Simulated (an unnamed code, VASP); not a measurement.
# One calculation of Ta2PtS4, two programs

INCAR

```
SYSTEM = Ta2PtS4
PREC     = Accurate       ! precision mode
ENCUT    = 520            ! plane-wave cutoff, eV
EDIFF    = 1E-6           ! SCF threshold, eV
ISMEAR   = 0              ! smearing method
SIGMA    = 0.1            ! smearing width, eV
LREAL    = .False.        ! projectors in reciprocal space
LASPH    = .True.         ! aspherical terms in the spheres
NELM     = 150            ! most SCF steps
ALGO     = Normal         ! electronic algorithm
ISIF     = 2              ! what is computed and relaxed
LWAVE    = .False.        ! write WAVECAR
LCHARG   = .False.        ! write CHGCAR
ISPIN    = 2              ! spin polarisation
MAGMOM   = 1 1 1 0 0 0 0  ! initial moments
LORBIT   = 11             ! projections on sites
LMAXMIX  = 4              ! l up to which the mixer works
GGA      = PE             ! functional
NBANDS   = 41             ! bands
```

Contents of KPOINTS:

```
Automatic mesh
0
Gamma
  4 4 4
  0 0 0
```

POSCAR

```
Ta2PtS4
1.0
    5.3797907300      0.0000000000      0.0000000000
    0.0000000000      5.3797907300      0.0000000000
    0.0000000000      0.0000000000      4.7539308600
Ta Pt S
2 1 4
Direct
    0.5000000000      0.0000000000      0.3355226400
    0.0000000000      0.5000000000      0.3355226400
    0.5000000000      0.5000000000      0.9690287000
    0.7850516700      0.5000000000      0.6401021500
    0.2149483300      0.5000000000      0.6401021500
    0.5000000000      0.7850516700      0.6401021500
    0.5000000000      0.2149483300      0.6401021500
```

Input for the unnamed code:

```yaml
crystal:
  lattice:
    - [5.37979073, 0.0, 0.0]
    - [0.0, 5.37979073, 0.0]
    - [0.0, 0.0, 4.75393086]
  atoms:
    - { symbol: Ta, position: [0.5, 0.0, 0.33552264], spin: 1.0 }
    - { symbol: Ta, position: [0.0, 0.5, 0.33552264], spin: 1.0 }
    - { symbol: Pt, position: [0.5, 0.5, 0.9690287], spin: 1.0 }
    - { symbol: S, position: [0.78505167, 0.5, 0.64010215] }
    - { symbol: S, position: [0.21494833, 0.5, 0.64010215] }
    - { symbol: S, position: [0.5, 0.78505167, 0.64010215] }
    - { symbol: S, position: [0.5, 0.21494833, 0.64010215] }
basis:
  ecutwfc: 420
kpoints:
  mp_grid: { grid: [4, 4, 4] }
hamiltonian:
  xc: pbe
scf:
  occupations: { method: gaussian, width: 0.1 }
  lower_state_search: "off"
output:
  forces: true
  stress: true
  eigenvalues: true
  populations: true
magnetization:
  spin_polarized: true
```

Alike in both runs: task single point; functional PBE; k mesh 4 × 4 × 4; occupations gaussian, width 0.1 eV; collinear spin.

|  | VASP | unnamed code |
| --- | --- | --- |
| version | VASP 6.6.1 | unnamed code |
| potentials or method | VASP PAW PBE potentials, release 64 (Ta_pv, Pt, S) | scalar-relativistic, plane waves, PAW |
| plane-wave cutoff (eV) | 520 | 420 |
| valence electrons in the cell | 56 | 68 |

```csv
,VASP,unnamed code,unnamed code less VASP
gap on the k mesh at the Fermi level (eV),none,none,-
rms of the force components (eV/Å),9.486,9.278,-0.2071
net moment per atom (μB),0.00,0.00,0.000
```

Atom by atom the forces differ by 0.217 eV/Å (rms over components). A gap of «none» marks a metal or a gap that the smearing closes. The functional is the same, so the differences come from potentials, cutoffs and numerics. VASP's potentials hold 56 valence electrons a cell and the unnamed code's 68, so a difference there can come from the potentials and not from the codes. The unnamed code's warnings: seeded moment not kept.

Spin-orbit coupling is off throughout.

Time and hardware:

- unnamed code: 26 s of wall time on 1 thread of an AMD EPYC 7B13 (Zen 3), started by `dft run input.yaml --threads 1 --pin off --max-ram 2560MiB --backend cpu --events-out ev --progress --plain --runs-dir out`.

Each run was timed once on a host shared with other jobs, which can slow it. A run may also have computed things that aren't shown. The unnamed code was a development build. These times show the scale of the cost.
